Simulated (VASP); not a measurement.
# Ta3BN3 (P4mm) in VASP: relaxation of cell and atoms with PBE

Aim: the relaxation of cell and atoms of Ta3BN3 with PBE.

All numbers are computed with VASP 6.6.1; they aren't measurements. Logs are shortened: lines on timing, memory, paths and dates and some standing lists are left out, and cuts for length are marked.

**1. The cell of the first run**

It takes space group P4mm (No. 99, tetragonal). The conventional cell has a = 4.372 Å, b = 4.372 Å, c = 5.514 Å, α = 90.00°, β = 90.00°, γ = 90.00°. Within 3.1 Å of Ta (site symmetry 2mm) lie 6 Ta at 2.33 to 3.09 Å and 2 B at 2.39 Å and 4 N at 2.47 to 2.79 Å. Ta (site symmetry 4mm) has 1 B at 1.77 Å and 4 Ta at 2.33 Å within 2.4 Å. B (site symmetry 4mm) has 1 Ta at 1.77 Å within 2.3 Å. Within 3.3 Å of N (site symmetry 4mm) lie 8 Ta at 2.47 to 3.11 Å and 4 N at 2.74 Å. N (site symmetry 2mm) has 4 Ta at 2.72 to 2.96 Å and 6 N at 2.74 to 3.09 Å and 2 B at 2.80 Å within 3.6 Å.

The cell was generated, and may not be a known phase.

**2. Relaxation of cell and atoms, PBE**

Input file INCAR:

```
SYSTEM = Ta3BN3
PREC = Accurate ; ENCUT = 600
EDIFF = 1E-7 ; ISMEAR = 0
SIGMA = 0.15 ; LREAL = .FALSE.
LASPH = .TRUE. ; NELM = 120
ALGO = Normal ; ISIF = 3
LWAVE = .FALSE. ; LCHARG = .FALSE.
GGA = PE ; IBRION = 2
NSW = 36 ; EDIFFG = -0.08
GGA_COMPAT = .FALSE. ; NELMIN = 4
```

Input file KPOINTS:

```
regular mesh
0
G
  3 3 2
  0 0 0
```

Input file POSCAR:

```
Ta3BN3
1.0
    4.3723536200      0.0000000000      0.0000000000
    0.0000000000      4.3723536200      0.0000000000
    0.0000000000      0.0000000000      5.5135832400
Ta B N
3 1 3
Direct
    0.5000000000      0.0000000000      0.5838721900
    0.0000000000      0.5000000000      0.5838721900
    0.5000000000      0.5000000000      0.7276944400
    0.5000000000      0.5000000000      0.4071693600
    0.0000000000      0.0000000000      0.7909015700
    0.5000000000      0.0000000000      0.0904506100
    0.0000000000      0.5000000000      0.0904506100
```

Potentials or basis: VASP PAW PBE potentials, release 64 (Ta_pv, B, N).

Command:

```
$ cat potpaw_PBE.64/Ta_pv/POTCAR potpaw_PBE.64/B/POTCAR potpaw_PBE.64/N/POTCAR > POTCAR
$ mpirun -np 1 vasp_std > vasp.out
```

OUTCAR:

```text
SYSTEM = Ta3BN3
   PREC = Accurate
   ENCUT = 600
   EDIFF = 1E-7
   ISMEAR = 0
   LREAL = .FALSE.
   LASPH = .TRUE.
   NELM = 120
   ISIF = 3
   GGA = PE
   IBRION = 2
   NSW = 36
   EDIFFG = -0.08
   NELMIN = 4

 ion  position               nearest neighbor table
   1  0.500  0.000  0.584-   3 2.33   3 2.33   4 2.39   4 2.39   5 2.47   5 2.47   2 3.09   2 3.09
                             2 3.09   2 3.09
   2  0.000  0.500  0.584-   3 2.33   3 2.33   4 2.39   4 2.39   5 2.47   5 2.47   1 3.09   1 3.09
                             1 3.09   1 3.09
   3  0.500  0.500  0.728-   4 1.77   2 2.33   1 2.33   1 2.33   2 2.33
   4  0.500  0.500  0.407-   3 1.77   2 2.39   1 2.39   1 2.39   2 2.39
   5  0.000  0.000  0.791-   1 2.47   2 2.47   2 2.47   1 2.47
   6  0.500  0.000  0.090-
   7  0.000  0.500  0.090-

  LATTYP: Found a simple tetragonal cell.
 ALAT       =     4.3723536200
 C/A-ratio  =     1.2610103663

  Lattice vectors:

 A1 = (   4.3723536200,   0.0000000000,   0.0000000000)
 A2 = (   0.0000000000,   4.3723536200,   0.0000000000)
 A3 = (   0.0000000000,   0.0000000000,   5.5135832400)

Analysis of symmetry for initial positions (statically):
=====================================================================
 Subroutine PRICEL returns:
 Original cell was already a primitive cell.

 Routine SETGRP: Setting up the symmetry group for a
 simple tetragonal supercell.

 Subroutine GETGRP returns: Found  8 space group operations
 (whereof  8 operations were pure point group operations)
 out of a pool of 16 trial point group operations.

The static configuration has the point symmetry C_4v.

Analysis of symmetry for dynamics (positions and initial velocities):
=====================================================================
 Subroutine PRICEL returns:
 Original cell was already a primitive cell.

 Routine SETGRP: Setting up the symmetry group for a
 simple tetragonal supercell.

 Subroutine GETGRP returns: Found  8 space group operations
 (whereof  8 operations were pure point group operations)
 out of a pool of 16 trial point group operations.

The dynamic configuration has the point symmetry C_4v.

 Subroutine INISYM returns: Found  8 space group operations
 (whereof  8 operations are pure point group operations),
 and found     1 'primitive' translations

----------------------------------------------------------------------------------------

                                     Primitive cell

  volume of cell :     105.4058

  direct lattice vectors                    reciprocal lattice vectors
     4.372353620  0.000000000  0.000000000     0.228709772  0.000000000  0.000000000
     0.000000000  4.372353620  0.000000000     0.000000000  0.228709772  0.000000000
     0.000000000  0.000000000  5.513583240     0.000000000  0.000000000  0.181370255

  length of vectors
     4.372353620  4.372353620  5.513583240     0.228709772  0.228709772  0.181370255

  position of ions in fractional coordinates (direct lattice)
     0.500000000  0.000000000  0.583872190
     0.000000000  0.500000000  0.583872190
     0.500000000  0.500000000  0.727694440
     0.500000000  0.500000000  0.407169360
     0.000000000  0.000000000  0.790901570
     0.500000000  0.000000000  0.090450610
     0.000000000  0.500000000  0.090450610

  ion indices of the primitive-cell ions
   primitive index   ion index
                 1           1
                 2           2
                 3           3
                 4           4
                 5           5
                 6           6
                 7           7

----------------------------------------------------------------------------------------

 KPOINTS: regular mesh

Automatic generation of k-mesh.
 Grid dimensions read from file:
 generate k-points for:    3    3    2

 Generating k-lattice:

  Cartesian coordinates                     Fractional coordinates (reciprocal lattice)
     0.076236591  0.000000000  0.000000000     0.333333333  0.000000000  0.000000000
     0.000000000  0.076236591  0.000000000     0.000000000  0.333333333  0.000000000
     0.000000000  0.000000000  0.090685128     0.000000000  0.000000000  0.500000000

  Length of vectors
     0.076236591  0.076236591  0.090685128

  Shift w.r.t. Gamma in fractional coordinates (k-lattice)
     0.000000000  0.000000000  0.000000000

 Subroutine IBZKPT returns following result:
 ===========================================

 Found      6 irreducible k-points:

 Following reciprocal coordinates:
            Coordinates               Weight
  0.000000  0.000000  0.000000      1.000000
  0.333333  0.000000  0.000000      4.000000
  0.333333  0.333333  0.000000      4.000000
  0.000000  0.000000  0.500000      1.000000
  0.333333  0.000000  0.500000      4.000000
  0.333333  0.333333  0.500000      4.000000
   k-points           NKPTS =      6   k-points in BZ     NKDIM =      6   number of bands    NBANDS=     30
   number of dos      NEDOS =    301   number of ions     NIONS =      7
   total plane-waves  NPLWV =  62208
   dimension x,y,z NGX =    36 NGY =   36 NGZ =   48
   dimension x,y,z NGXF=    72 NGYF=   72 NGZF=   96
   ions per type =               3   1   3
   NGX,Y,Z   is equivalent  to a cutoff of  13.69, 13.69, 14.47 a.u.
   NGXF,Y,Z  is equivalent  to a cutoff of  27.38, 27.38, 28.95 a.u.
 SYSTEM =  Ta3BN3
   PREC   = accura    normal or accurate (medium, high low for compatibility)
   ISTART =      0    job   : 0-new  1-cont  2-samecut
   ICHARG =      2    charge: 1-file 2-atom 10-const
   ISPIN  =      1    spin polarized calculation?
   LNONCOLLINEAR =      F non collinear calculations
   LSORBIT =      F    spin-orbit coupling
   LASPH  =      T    aspherical Exc in radial PAW
   ENCUT  =  600.0 eV  44.10 Ry    6.64 a.u.   8.73  8.73 11.01*2*pi/ulx,y,z
   NELM   =    120;   NELMIN=  4; NELMDL= -5     # of ELM steps
   EDIFF  = 0.1E-06   stopping-criterion for ELM
   LREAL  =      F    real-space projection
   EDIFFG = -.8E-01   stopping-criterion for IOM
   NSW    =     36    number of steps for IOM
   IBRION =      2    ionic relax: 0-MD 1-quasi-New 2-CG
   NFREE  =      1    steps in history (QN), initial steepest desc. (CG)
   ISIF   =      3    stress and relaxation
   ISYM   =      2    0-nonsym 1-usesym 2-fastsym
   POTIM  = 0.5000    time-step for ionic-motion
   TEBEG  =    0.0;   TEEND  =   0.0 temperature during run
   PSTRESS=    0.0 pullay stress
   NELECT =      51.0000    total number of electrons
   NUPDOWN=      -1.0000    fix difference up-down
   EMIN   =  10.00;   EMAX   =-10.00  energy-range for DOS
   EFERMI =   0.00;   METHOD = LEGACY
   ISMEAR =     0;   SIGMA  =   0.15  broadening in eV -4-tet -1-fermi 0-gaus
   EFERMI_NEDOS =   21; number of points for ismear=-14 and -15
   IALGO  =     38    algorithm
   IMIX   =      4    mixing-type and parameters
     AMIX     =   0.40;   BMIX     =  1.00
     AMIX_MAG =   1.60;   BMIX_MAG =  1.00
  volume/ion in A,a.u.               =      15.06       101.62
  Fermi-wavevector in a.u.,A,eV,Ry     =   1.285218  2.428709 22.473896  1.651785
  Thomas-Fermi vector in A             =   2.417365
   LORBIT       =      0    0 simple, 1 ext, 2 COOP (PROOUT), +10 PAW based schemes
   GGA     = PE    functional components
   LHFCALC =     F    Hartree Fock is set to
   AEXX    =    0.0000 exact exchange contribution
   IVDW    =     0    specifies the selected vdW correction
   LEPSILON=     F    determine dielectric tensor
   LRPA    =     F    only Hartree local field effects (RPA)
 conjugate gradient relaxation of ions
 non-spin polarized calculation
 Gauss-broadening in eV      SIGMA  =   0.15
  energy-cutoff  :      600.00
  volume of cell :      105.41
 maximum number of plane-waves:      3551
 NGX is ok and might be reduce to    36

--------------------------------------- Ionic step        1  -------------------------------------------

 number of electron      51.0000006 magnetization

 Free energy of the ion-electron system (eV)
  ---------------------------------------------------
  ext. energy  EPLUGINS =         0.00000000
  ---------------------------------------------------
  free energy    TOTEN  =       -48.09665370 eV

  energy without entropy =      -47.96794566  energy(sigma->0) =      -48.03229968

------------------------ aborting loop because EDIFF is reached ----------------------------------------

  FORCE on cell =-STRESS in cart. coord.  units (eV):
  Direction    XX          YY          ZZ          XY          YZ          ZX
  --------------------------------------------------------------------------------------
  -------------------------------------------------------------------------------------
  Total       16.4634215     16.4634215     -3.2089710      0.0000000      0.0000000      0.0000000
  in kB      250.2454487    250.2454487    -48.7766403      0.0000000      0.0000000      0.0000000
  external PRESSURE =     150.5714190 kB  Pullay stress =       0.0000000 kB
[... 67 lines left out ...]
  energy  without entropy=      -55.1119068461  energy(sigma->0) =      -55.15533344

--------------------------------------- Ionic step        3  -------------------------------------------

 number of electron      51.0000002 magnetization

 E-fermi :   2.5660     XC(G=0): -10.5109

 val. band max:        2.5149439920   @ k =   0.0000   0.0000   0.0000
 cond. band min:       2.6211473890   @ k =   0.0000   0.0000   0.5000
 fundamental gap:      0.1062033969
 Fermi energy:         2.5659560306

 k-point     1 :       0.0000    0.0000    0.0000
  band No.  band energies     occupation
      1     -32.7280      2.00000
      2     -32.7280      2.00000
      3     -32.6109      2.00000
      4     -32.5253      2.00000
      5     -32.5253      2.00000
      6     -32.5219      2.00000
[... 221 lines left out ...]
  FREE ENERGIE OF THE ION-ELECTRON SYSTEM (eV)
  ---------------------------------------------------
  free  energy   TOTEN  =       -54.9916430744 eV

  energy  without entropy=      -54.9278784166  energy(sigma->0) =      -54.95976075

[... ionic steps 4 to 25 ...]

--------------------------------------- Ionic step       26  -------------------------------------------

 number of electron      50.9999998 magnetization

------------------------ aborting loop because EDIFF is reached ----------------------------------------

  FORCE on cell =-STRESS in cart. coord.  units (eV):
  Direction    XX          YY          ZZ          XY          YZ          ZX
  --------------------------------------------------------------------------------------
  -------------------------------------------------------------------------------------
  Total        0.6062793      0.6062793      0.0900747      0.0000000      0.0000000      0.0000000
  in kB       11.7984512     11.7984512      1.7528918      0.0000000      0.0000000      0.0000000
  external PRESSURE =       8.4499314 kB  Pullay stress =       0.0000000 kB
[... 67 lines left out ...]
  energy  without entropy=      -72.7880404092  energy(sigma->0) =      -72.79252877

--------------------------------------- Ionic step       28  -------------------------------------------

 number of electron      51.0000000 magnetization

 Free energy of the ion-electron system (eV)
  ---------------------------------------------------
  ext. energy  EPLUGINS =         0.00000000
  ---------------------------------------------------
  free energy    TOTEN  =       -72.79751805 eV

  energy without entropy =      -72.78870152  energy(sigma->0) =      -72.79310978

 E-fermi :   6.1341     XC(G=0): -12.2178

 val. band max:        5.9508501134   @ k =   0.3333   0.3333   0.0000
 cond. band min:       6.3296123951   @ k =   0.3333   0.0000   0.5000
 fundamental gap:      0.3787622817
 Fermi energy:         6.1340960979

 k-point     1 :       0.0000    0.0000    0.0000
  band No.  band energies     occupation
      1     -29.5752      2.00000
      2     -29.5752      2.00000
      3     -29.5476      2.00000
      4     -29.2073      2.00000
      5     -29.2073      2.00000
      6     -29.1767      2.00000
[... 221 lines left out ...]
  FREE ENERGIE OF THE ION-ELECTRON SYSTEM (eV)
  ---------------------------------------------------
  free  energy   TOTEN  =       -72.7975180461 eV

  energy  without entropy=      -72.7887015186  energy(sigma->0) =      -72.79310978

 reached required accuracy - stopping structural energy minimisation
```

Wall time 11 min (1 thread of Intel Xeon 8481C, shared host); peak memory 0.26 GiB.

Results:

```
Free energy                           : -72.7975 eV
Relaxed volume                        : 11.81 Å³/atom
Relaxed cell                          : a = 4.365 Å, b = 4.365 Å, c = 4.338 Å, α = 90.00°, β = 90.00°, γ = 90.00°
Space group after relaxing (to 0.1 Å) : Pm-3m (No. 221)
Energy gained by relaxing             : 3528.7 meV/atom
Ionic steps                           : 28
Pressure after relaxing               : -0.4 GPa
Largest force after relaxing          : 0.058 eV/Å
Band gap on the k mesh                : zero (an odd number of electrons rules out a gap without spin polarisation)
```

Forces in eV/Å, atoms in the order of the input:
```
Ta   0.000  0.000  0.038
Ta   0.000  0.000  0.038
Ta   0.000  0.000 -0.058
B    0.000  0.000 -0.002
N    0.000  0.000 -0.040
N    0.000  0.000  0.012
N    0.000  0.000  0.012
```

Stress tensor (GPa, compression positive):
```
-0.50  0.00  0.00
 0.00 -0.50  0.00
 0.00  0.00 -0.18
```

Step by step:
| step | energy change (eV) | largest force (eV/Å) | pressure (GPa) | volume (Å³) |
| --- | --- | --- | --- | --- |
| 1 | 0.0000 | 19.3829 | 15.06 | 105.41 |
| 2 | -7.1021 | 3.8474 | -35.95 | 127.79 |
| 3 | -6.8950 | 4.2285 | -30.14 | 119.50 |
| 4 | -12.6463 | 24.4387 | 33.93 | 81.15 |
| 5 | -15.3842 | 7.2064 | -7.76 | 91.36 |
| 6 | -15.4764 | 8.6801 | -3.95 | 90.00 |
| 7 | -15.4840 | 9.3482 | -2.27 | 89.45 |
| 8 | -18.5980 | 6.2658 | 23.24 | 80.75 |
| 9 | -18.6582 | 8.5794 | 38.07 | 78.13 |
| 10 | -19.5430 | 9.9566 | 37.58 | 77.81 |
| 11 | -21.2925 | 13.0305 | 38.19 | 76.86 |
| 12 | -18.3995 | 24.1815 | 51.07 | 74.97 |
| 13 | -21.4780 | 13.8582 | 39.30 | 76.52 |
| 14 | -23.3838 | 8.2836 | 20.60 | 78.96 |
| 15 | -24.5602 | 1.3673 | -2.07 | 83.55 |
| 16 | -24.5602 | 1.2987 | -2.58 | 83.70 |
| 17 | -24.5859 | 1.0997 | -1.73 | 83.43 |
| 18 | -24.6325 | 0.5790 | 1.00 | 82.64 |
| 19 | -24.6378 | 0.6083 | 2.45 | 82.25 |
| 20 | -24.6558 | 0.5421 | 1.35 | 82.53 |
| 21 | -24.6745 | 0.4230 | -1.28 | 83.22 |
| 22 | -24.6843 | 0.1877 | -0.64 | 82.96 |
| 23 | -24.6875 | 0.3073 | 0.03 | 82.71 |
| 24 | -24.6914 | 0.1954 | 0.17 | 82.63 |
| 25 | -24.6974 | 0.1649 | 0.68 | 82.39 |
| 26 | -24.6977 | 0.2463 | 0.84 | 82.33 |
| 27 | -24.7004 | 0.1359 | 0.11 | 82.52 |
| 28 | -24.7009 | 0.0577 | -0.39 | 82.65 |

Final structure:
```cif
data_structure
_symmetry_space_group_name_H-M 'P 1'
_symmetry_Int_Tables_number 1
_cell_length_a 4.3651
_cell_length_b 4.3651
_cell_length_c 4.3377
_cell_angle_alpha 90.000
_cell_angle_beta 90.000
_cell_angle_gamma 90.000
_cell_volume 82.65
loop_
_atom_site_label
_atom_site_type_symbol
_atom_site_fract_x
_atom_site_fract_y
_atom_site_fract_z
_atom_site_occupancy
Ta1 Ta 0.50000 0.00000 0.53625 1
Ta2 Ta 0.00000 0.50000 0.53625 1
Ta3 Ta 0.50000 0.50000 0.03947 1
B1 B 0.50000 0.50000 0.53907 1
N1 N 0.00000 0.00000 0.54215 1
N2 N 0.50000 0.00000 0.04061 1
N3 N 0.00000 0.50000 0.04061 1
```

Caveat: the k points lie up to 0.72 Å⁻¹ apart in the final cell, too coarse for converged energies and pressures of a metal; the volume moved by over 15 % at a fixed basis, so the end points are rough; spin-orbit coupling is left out, which moves the levels of the heavy elements; an odd number of electrons without spin polarisation forces a metal; a magnetic or distorted state may lie lower; the relaxation stopped at a loose force limit of 0.08 eV/Å, so its end isn't a converged minimum.

The gap in the log of VASP goes by the Fermi energy; the results here count the filled bands.